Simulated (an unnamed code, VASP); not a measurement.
**Two plane-wave programs on Ta3Ru**

INCAR

```
ALGO     = Fast           # electronic algorithm
EDIFF    = 1E-6           # SCF threshold, eV
EDIFFG   = -0.001         # ionic threshold
ENCUT    = 600            # plane-wave cutoff, eV
IBRION   = 2              # ionic algorithm
ISIF     = 3              # what is computed and relaxed
ISMEAR   = -1             # smearing method
LASPH    = T              # aspherical terms in the spheres
LCHARG   = F              # write CHGCAR
LREAL    = F              # projectors in reciprocal space
LWAVE    = F              # write WAVECAR
NELM     = 60             # most SCF steps
NSW      = 80             # ionic steps
PREC     = Accurate       # precision mode
SIGMA    = 0.15           # smearing width, eV
```

KPOINTS

```
k-points
0
Gamma
  12 12 12
```

The input POSCAR:

```
Ta3Ru
1.0
    0.0000000000      3.1721138539      3.1721138539
    3.1721138539      0.0000000000      3.1721138539
    3.1721138539      3.1721138539      0.0000000000
Ta Ru
3 1
Direct
    0.2500000000      0.2500000000      0.2500000000
    0.7500000000      0.7500000000      0.7500000000
    0.5000000000      0.5000000000      0.5000000000
    0.0000000000      0.0000000000      0.0000000000
```

Input for the unnamed code:

```yaml
crystal:
  lattice:
    - [0.0, 3.1721138539, 3.1721138539]
    - [3.1721138539, 0.0, 3.1721138539]
    - [3.1721138539, 3.1721138539, 0.0]
  atoms:
    - { symbol: Ta, position: [0.25, 0.25, 0.25] }
    - { symbol: Ta, position: [0.75, 0.75, 0.75] }
    - { symbol: Ta, position: [0.5, 0.5, 0.5] }
    - { symbol: Ru, position: [0.0, 0.0, 0.0] }
basis:
  ecutwfc: 420
kpoints:
  mp_grid: { grid: [12, 12, 12] }
hamiltonian:
  xc: lda
scf:
  occupations: { method: fermi_dirac, width: 0.15 }
output:
  forces: true
  stress: true
  eigenvalues: true
relax:
  adjacent_minimum: "off"
  f_tol: 0.001
  max_steps: 60
  cell: { stress_tol: 0.01 }
```

Alike in both runs: task relaxation of cell and atoms; functional LDA; k mesh 12 × 12 × 12; occupations fermi-dirac, width 0.15 eV; no spin polarisation.

```csv
,VASP,unnamed code
version,VASP 6.6.1,unnamed code
potentials or method,"VASP PAW LDA potentials, release 64 (Ta_pv, Ru_pv)","scalar-relativistic, plane waves, PAW"
plane-wave cutoff (eV),600,420
valence electrons in the cell,47,55
```

VASP gave:

- gap on the k mesh at the Fermi level, each at its own relaxed structure (eV): none
- relaxed volume (Å³/atom): 16.05
- relaxed length of the cell vector where the two differ most in proportion (Å): 4.494

**Question.** Estimate the unnamed code's values.

**Answer.** gap on the k mesh at the Fermi level, each at its own relaxed structure (eV): none; relaxed volume (Å³/atom): 15.98; relaxed length of the cell vector where the two differ most in proportion (Å): 4.488.

LDA's correlation is that of Perdew and Zunger in VASP and of Perdew and Wang (1992) in the unnamed code. A gap of «none» marks a metal or a gap that the smearing closes. VASP's potentials hold 47 valence electrons a cell and the unnamed code's 55, so a difference there can come from the potentials and not from the codes.

Neither program's run includes spin-orbit coupling.

Time and hardware:

- unnamed code: 14 s of wall time on 2 threads of an Arm Neoverse V2, started by `dft run input.yaml --threads 2 --pin off --max-ram 6144MiB --backend cpu --events-out ev --progress --plain --runs-dir out`.

Each run was timed once on a shared host, so it is rough. The unnamed code's time covers its whole relaxation, of 4 steps. The unnamed code was a development build.
